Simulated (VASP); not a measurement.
# RuS2 (P4/mmm) in VASP: single point with PBE+D4

Aim: the single point of RuS2 with PBE+D4.

Program: VASP 6.6.1. These are calculated values, not measurements. Logs are shortened: lines on timing, memory, paths and dates and some standing lists are left out, and cuts for length are marked.

## 1. The cell of the first run

It takes space group P4/mmm (No. 123, tetragonal). The conventional cell has a = 4.059 Å, b = 4.059 Å, c = 2.978 Å, α = 90.00°, β = 90.00°, γ = 90.00°. Ru (site symmetry 4/mmm) has 8 S at 2.52 Å and 2 Ru at 2.98 Å within 3.3 Å. S (site symmetry mmm) has 4 Ru at 2.52 Å and 6 S at 2.87 to 2.98 Å within 3.3 Å.

## 2. Single point, PBE+D4

The input, INCAR:

```
PREC = Accurate
ENCUT = 500
EDIFF = 1E-6
ISMEAR = 0
SIGMA = 0.1
LREAL = False
LASPH = True
NELM = 120
ALGO = Normal
ISIF = 2
LWAVE = False
LCHARG = False
GGA = PE
IVDW = 13
NBANDS = 20
GGA_COMPAT = False
```

The input, KPOINTS:

```
regular mesh
0
Gamma
  12 12 16
```

The input, POSCAR:

```
RuS2
1.0
    4.0587317528      0.0000000000      0.0000000000
    0.0000000000      4.0587317528      0.0000000000
    0.0000000000      0.0000000000      2.9775060616
Ru S
1 2
Direct
    0.0000000000      0.0000000000      0.0000000000
    0.5000000000      0.0000000000      0.5000000000
    0.0000000000      0.5000000000      0.5000000000
```

Potentials or basis: VASP PAW PBE potentials, release 64 (Ru_pv, S).

Command:

```
cat potpaw_PBE.64/Ru_pv/POTCAR potpaw_PBE.64/S/POTCAR > POTCAR
mpirun -np 1 vasp_std > vasp.out
```

OUTCAR:

```text
PREC = Accurate
   ENCUT = 500
   EDIFF = 1E-6
   ISMEAR = 0
   LREAL = False
   LASPH = True
   NELM = 120
   ISIF = 2
   GGA = PE
   IVDW = 13

 ion  position               nearest neighbor table
   1  0.000  0.000  0.000-   2 2.52   3 2.52   2 2.52   3 2.52   3 2.52   3 2.52   2 2.52   2 2.52

   2  0.500  0.000  0.500-   1 2.52   1 2.52   1 2.52   1 2.52
   3  0.000  0.500  0.500-   1 2.52   1 2.52   1 2.52   1 2.52

  LATTYP: Found a simple tetragonal cell.
 ALAT       =     4.0587317528
 C/A-ratio  =     0.7336050380

  Lattice vectors:

 A1 = (   4.0587317528,   0.0000000000,   0.0000000000)
 A2 = (   0.0000000000,   4.0587317528,   0.0000000000)
 A3 = (   0.0000000000,   0.0000000000,   2.9775060616)

Analysis of symmetry for initial positions (statically):
=====================================================================
 Subroutine PRICEL returns:
 Original cell was already a primitive cell.

 Routine SETGRP: Setting up the symmetry group for a
 simple tetragonal supercell.

 Subroutine GETGRP returns: Found 16 space group operations
 (whereof 16 operations were pure point group operations)
 out of a pool of 16 trial point group operations.

The static configuration has the point symmetry D_4h.

Analysis of symmetry for dynamics (positions and initial velocities):
=====================================================================
 Subroutine PRICEL returns:
 Original cell was already a primitive cell.

 Routine SETGRP: Setting up the symmetry group for a
 simple tetragonal supercell.

 Subroutine GETGRP returns: Found 16 space group operations
 (whereof 16 operations were pure point group operations)
 out of a pool of 16 trial point group operations.

The dynamic configuration has the point symmetry D_4h.

 Subroutine INISYM returns: Found 16 space group operations
 (whereof 16 operations are pure point group operations),
 and found     1 'primitive' translations

----------------------------------------------------------------------------------------

                                     Primitive cell

  volume of cell :      49.0494

  direct lattice vectors                    reciprocal lattice vectors
     4.058731753  0.000000000  0.000000000     0.246382383  0.000000000  0.000000000
     0.000000000  4.058731753  0.000000000     0.000000000  0.246382383  0.000000000
     0.000000000  0.000000000  2.977506062     0.000000000  0.000000000  0.335851541

  length of vectors
     4.058731753  4.058731753  2.977506062     0.246382383  0.246382383  0.335851541

  position of ions in fractional coordinates (direct lattice)
     0.000000000  0.000000000  0.000000000
     0.500000000  0.000000000  0.500000000
     0.000000000  0.500000000  0.500000000

  ion indices of the primitive-cell ions
   primitive index   ion index
                 1           1
                 2           2
                 3           3

----------------------------------------------------------------------------------------

 KPOINTS: regular mesh

Automatic generation of k-mesh.
 Grid dimensions read from file:
 generate k-points for:   12   12   16

 Generating k-lattice:

  Cartesian coordinates                     Fractional coordinates (reciprocal lattice)
     0.020531865  0.000000000  0.000000000     0.083333333  0.000000000  0.000000000
     0.000000000  0.020531865  0.000000000     0.000000000  0.083333333  0.000000000
     0.000000000  0.000000000  0.020990721     0.000000000  0.000000000  0.062500000

  Length of vectors
     0.020531865  0.020531865  0.020990721

  Shift w.r.t. Gamma in fractional coordinates (k-lattice)
     0.000000000  0.000000000  0.000000000

 Subroutine IBZKPT returns following result:
 ===========================================

 Found    252 irreducible k-points:

 Following reciprocal coordinates:
            Coordinates               Weight
  0.000000  0.000000  0.000000      1.000000
  0.083333  0.000000  0.000000      4.000000
  0.166667  0.000000  0.000000      4.000000
  0.250000  0.000000  0.000000      4.000000
  0.333333  0.000000  0.000000      4.000000
  0.416667  0.000000  0.000000      4.000000
[... 16 lines left out ...]
  0.333333  0.333333  0.000000      4.000000
  0.416667  0.333333  0.000000      8.000000
 [... further k-points ...]
   k-points           NKPTS =    252   k-points in BZ     NKDIM =    252   number of bands    NBANDS=     20
   number of dos      NEDOS =    301   number of ions     NIONS =      3
   total plane-waves  NPLWV =  21600
   dimension x,y,z NGX =    30 NGY =   30 NGZ =   24
   dimension x,y,z NGXF=    60 NGYF=   60 NGZF=   48
   ions per type =               1   2
   NGX,Y,Z   is equivalent  to a cutoff of  12.29, 12.29, 13.40 a.u.
   NGXF,Y,Z  is equivalent  to a cutoff of  24.58, 24.58, 26.80 a.u.
 SYSTEM =  unknown system
   PREC   = accura    normal or accurate (medium, high low for compatibility)
   ISTART =      0    job   : 0-new  1-cont  2-samecut
   ICHARG =      2    charge: 1-file 2-atom 10-const
   ISPIN  =      1    spin polarized calculation?
   LNONCOLLINEAR =      F non collinear calculations
   LSORBIT =      F    spin-orbit coupling
   LASPH  =      T    aspherical Exc in radial PAW
   ENCUT  =  500.0 eV  36.75 Ry    6.06 a.u.   7.40  7.40  5.43*2*pi/ulx,y,z
   NELM   =    120;   NELMIN=  2; NELMDL= -5     # of ELM steps
   EDIFF  = 0.1E-05   stopping-criterion for ELM
   LREAL  =      F    real-space projection
   EDIFFG = 0.1E-04   stopping-criterion for IOM
   NSW    =      0    number of steps for IOM
   IBRION =     -1    ionic relax: 0-MD 1-quasi-New 2-CG
   NFREE  =      0    steps in history (QN), initial steepest desc. (CG)
   ISIF   =      2    stress and relaxation
   ISYM   =      2    0-nonsym 1-usesym 2-fastsym
   POTIM  = 0.5000    time-step for ionic-motion
   TEBEG  =    0.0;   TEEND  =   0.0 temperature during run
   PSTRESS=    0.0 pullay stress
   NELECT =      26.0000    total number of electrons
   NUPDOWN=      -1.0000    fix difference up-down
   EMIN   =  10.00;   EMAX   =-10.00  energy-range for DOS
   EFERMI =   0.00;   METHOD = LEGACY
   ISMEAR =     0;   SIGMA  =   0.10  broadening in eV -4-tet -1-fermi 0-gaus
   EFERMI_NEDOS =   21; number of points for ismear=-14 and -15
   IALGO  =     38    algorithm
   IMIX   =      4    mixing-type and parameters
     AMIX     =   0.40;   BMIX     =  1.00
     AMIX_MAG =   1.60;   BMIX_MAG =  1.00
  volume/ion in A,a.u.               =      16.35       110.33
  Fermi-wavevector in a.u.,A,eV,Ry     =   1.324915  2.503727 23.883680  1.755401
  Thomas-Fermi vector in A             =   2.454415
   LORBIT       =      0    0 simple, 1 ext, 2 COOP (PROOUT), +10 PAW based schemes
   GGA     = PE    functional components
   LHFCALC =     F    Hartree Fock is set to
   AEXX    =    0.0000 exact exchange contribution
   IVDW    =    13    specifies the selected vdW correction
   LEPSILON=     F    determine dielectric tensor
   LRPA    =     F    only Hartree local field effects (RPA)
 non-spin polarized calculation
 Gauss-broadening in eV      SIGMA  =   0.10
  energy-cutoff  :      500.00
  volume of cell :       49.05
 maximum number of plane-waves:      1267
 NGX is ok and might be reduce to    30

 number of electron      26.0000001 magnetization

 Free energy of the ion-electron system (eV)
  ---------------------------------------------------
  ext. energy  EPLUGINS =         0.00000000
  ---------------------------------------------------
  free energy    TOTEN  =       -16.22762374 eV

  energy without entropy =      -16.21298035  energy(sigma->0) =      -16.22030205

 E-fermi :   8.0361     XC(G=0): -11.3431

 val. band max:        8.0343677158   @ k =   0.5000   0.5000   0.1250
 cond. band min:       8.0373636565   @ k =   0.2500   0.2500   0.5000
 fundamental gap:      0.0029959407
 Fermi energy:         8.0360534386

 k-point     1 :       0.0000    0.0000    0.0000
  band No.  band energies     occupation
      1     -34.6654      2.00000
      2     -34.6654      2.00000
      3     -34.6480      2.00000
      4      -7.5891      2.00000
      5      -4.5143      2.00000
      6       2.7390      2.00000
[... 12 lines left out ...]
     19      17.2361      0.00000
     20      17.3800      0.00000

 k-point     2 :       0.0833    0.0000    0.0000
  band No.  band energies     occupation
      1     -34.6660      2.00000
      2     -34.6653      2.00000
      3     -34.6479      2.00000
      4      -7.5406      2.00000
      5      -4.5601      2.00000
      6       2.6098      2.00000
[... 12 lines left out ...]
     19      17.3466      0.00000
     20      17.3682      0.00000

 k-point     3 :       0.1667    0.0000    0.0000
  band No.  band energies     occupation
      1     -34.6676      2.00000
      2     -34.6653      2.00000
      3     -34.6478      2.00000
      4      -7.3981      2.00000
      5      -4.6983      2.00000
      6       2.3507      2.00000
[... 12 lines left out ...]
     19      17.3650      0.00000
     20      17.6766      0.00000

 k-point     4 :       0.2500    0.0000    0.0000
  band No.  band energies     occupation
      1     -34.6698      2.00000
      2     -34.6652      2.00000
      3     -34.6477      2.00000
      4      -7.1698      2.00000
      5      -4.9268      2.00000
      6       2.1140      2.00000
[... 429 lines left out ...]
 k-point    23 :       0.3333    0.3333    0.0000
  band No.  band energies     occupation
      1     -34.6717      2.00000
      2     -34.6717      2.00000
      3     -34.6473      2.00000
      4      -6.2436      2.00000
      5      -5.3311      2.00000
      6       0.3814      2.00000
[... 12 lines left out ...]
     19      16.3406      0.00000
     20      16.6325      0.00000

 k-point    24 :       0.4167    0.3333    0.0000
  band No.  band energies     occupation
      1     -34.6733      2.00000
      2     -34.6716      2.00000
      3     -34.6472      2.00000
      4      -5.9720      2.00000
      5      -5.4677      2.00000
      6       0.1312      2.00000
[... 12 lines left out ...]
     19      16.6776      0.00000
     20      17.2391      0.00000

 [... further k-points ...]

------------------------ aborting loop because EDIFF is reached ----------------------------------------

  DFT-D4 for vdW energy calculation

  Edisp (eV):   -1.24452

  FORCE on cell =-STRESS in cart. coord.  units (eV):
  Direction    XX          YY          ZZ          XY          YZ          ZX
  --------------------------------------------------------------------------------------
  -------------------------------------------------------------------------------------
  Total      -1.27411    -1.27411    -1.24444     0.00000     0.00000     0.00000
  in kB     -41.61830   -41.61830   -40.64925     0.00000     0.00000     0.00000
  external pressure =      -41.30 kB  Pullay stress =        0.00 kB

 VOLUME and BASIS-vectors are now :
 -----------------------------------------------------------------------------
  energy-cutoff  :      500.00
  volume of cell :       49.05
      direct lattice vectors                 reciprocal lattice vectors
     4.058731753  0.000000000  0.000000000     0.246382383  0.000000000  0.000000000
     0.000000000  4.058731753  0.000000000     0.000000000  0.246382383  0.000000000
     0.000000000  0.000000000  2.977506062     0.000000000  0.000000000  0.335851541

 POSITION                                       TOTAL-FORCE (eV/Angst)
 -----------------------------------------------------------------------------------
      0.00000      0.00000      0.00000         0.000000      0.000000      0.000000
      2.02937      0.00000      1.48875         0.000000      0.000000      0.000000
      0.00000      2.02937      1.48875         0.000000      0.000000      0.000000
 -----------------------------------------------------------------------------------
    total drift:                                0.000000      0.000000      0.000000

  FREE ENERGIE OF THE ION-ELECTRON SYSTEM (eV)
  ---------------------------------------------------
  free  energy   TOTEN  =       -17.4721429934 eV

  energy  without entropy=      -17.4574995954  energy(sigma->0) =      -17.46482129
```

Run time: 4 min. Hardware: 1 thread of Intel Xeon (Emerald Rapids), shared host; peak memory 0.32 GiB.

What came out:

* Free energy: -17.4721 eV
* Pressure: -4.1 GPa
* Band gap on the k mesh: zero (bands 13 and 14 overlap by 2.16 eV)
* Dispersion energy per atom: -0.415 eV

Levels at points of the mesh, in eV from the Fermi level:
| k point | band 10 | band 11 | band 12 | band 13 | band 14 | band 15 | band 16 | band 17 |
| --- | --- | --- | --- | --- | --- | --- | --- | --- |
| (0.00, 0.00, 0.00) | -1.45 | -1.45 | -0.97 | -0.20 | -0.20 | -0.08 | 0.80 | 3.85 |
| (0.50, 0.00, 0.00) | -2.88 | -2.63 | -1.42 | -0.14 | 0.69 | 1.03 | 3.12 | 6.93 |
| (0.50, 0.50, 0.00) | -3.05 | -2.13 | 0.20 | 1.30 | 3.16 | 3.16 | 4.15 | 7.39 |
| (0.00, 0.00, 0.50) | -1.21 | -0.38 | -0.38 | 0.83 | 2.87 | 4.24 | 4.24 | 4.43 |
| (0.50, 0.00, 0.50) | -1.92 | -1.70 | -1.60 | -1.44 | -0.63 | 1.08 | 4.04 | 6.17 |
| (0.50, 0.50, 0.50) | -2.24 | -1.81 | -0.78 | -0.72 | -0.72 | 0.60 | 1.97 | 3.04 |

Caveat: the cell stands under tension.
